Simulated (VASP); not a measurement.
A run of VASP 6.6.1 is set up as follows.

File INCAR:

```
SYSTEM = PrScO
  PREC = Accurate
  ENCUT = 600
  EDIFF = 1E-6
  ISMEAR = 0
  SIGMA = 0.1
  LREAL = .False.
  LASPH = .True.
  NELM = 200
  ALGO = Normal
  ISIF = 2
  LWAVE = .False.
  LCHARG = .True.
  GGA = PE
  LELF = .True.
  LVHAR = .True.
  NBANDS = 22
  GGA_COMPAT = .False.
  LMAXMIX = 6
```

KPOINTS

```
regular mesh
0
Gamma
  6 6 4
  0 0 0
```

File POSCAR:

```
PrScO
1.0
    3.7216236070      0.0000000000      0.0000000000
    0.0000000000      3.7216236070      0.0000000000
    0.0000000000      0.0000000000      4.2347039562
Pr Sc O
1 1 1
Direct
    0.5000000000      0.5000000000      0.5000000000
    0.0000000000      0.0000000000      0.0000000000
    0.0000000000      0.0000000000      0.5000000000
```

Potentials or basis: VASP PAW PBE potentials, release 64 (Pr, Sc_sv, O).

The run is started by

```bash
$ cat potpaw_PBE.64/Pr/POTCAR potpaw_PBE.64/Sc_sv/POTCAR potpaw_PBE.64/O/POTCAR > POTCAR
$ mpirun -np 1 vasp_std > vasp.out
```

Task: Estimate the band gap on the k mesh.

Result: Zero (bands 15 and 16 overlap by 0.15 eV).

Task: Predict the pressure.

Result: -4.3 GPa.

Stress tensor (GPa, compression positive):
```
-6.31  0.00  0.00
 0.00 -6.31  0.00
 0.00  0.00 -0.35
```

Caveat: the k points lie up to 0.37 Å⁻¹ apart; spin-orbit coupling is left out, which moves the levels of the heavy elements; the run has no spin polarisation; semilocal functionals describe open f shells poorly, which spoils levels, moments and volumes. With open d or f shells a metallic result of PBE can be an artefact of self-interaction; +U or a hybrid may open a gap.

The PBE single point behind this (3 atoms in its input) needed 3.7 min of wall time on one MPI rank of Intel Xeon 8481C. The host was shared with other jobs.
